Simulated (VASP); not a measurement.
Runs of VASP 6.6.1 on Al. The structure is cubic, space group Fd-3m (No. 227). The conventional cell has a = 6.046 Å, b = 6.046 Å, c = 6.046 Å, α = 90.00°, β = 90.00°, γ = 90.00°. Within 3.5 Å of Al (site symmetry -43m) lie 4 Al at 2.62 Å. This isn't the form of Al at room conditions, which is fcc.

```tsv
task	level	cutoff (eV)	gap on the mesh (eV)	pressure (GPa)
electric field gradients	r2SCAN	440	none	-0.5
single point	PBEsol	500	none	-0.9
electric field gradients	PBEsol	400	none	-0.9
single point	PBE	500	none	(a)
```

Alike in all rows: potentials or basis VASP PAW PBE potentials, release 64 (Al); no spin polarisation; cell as given; k mesh 9 × 9 × 9; smearing fermi-dirac 0.08 eV.

Problem. Fill in the values left out.

Solution. (a) 0.0.

Caveats: the PAW data sets were made with another functional, which shifts forces and pressure a little (at least some runs).

A gap of «none» marks levels without a gap at the run's occupations.

Run times: 4 timed runs behind this (inputs of 2 atoms) took 8.3 to 69 s of wall time each, on one MPI rank of Intel Xeon (Emerald Rapids) or Intel Xeon 8481C. For example: PBE single point, 8.3 s; PBEsol single point, 8.8 s. Each time covers all that its run computed. The hosts were shared, so the times are rough.
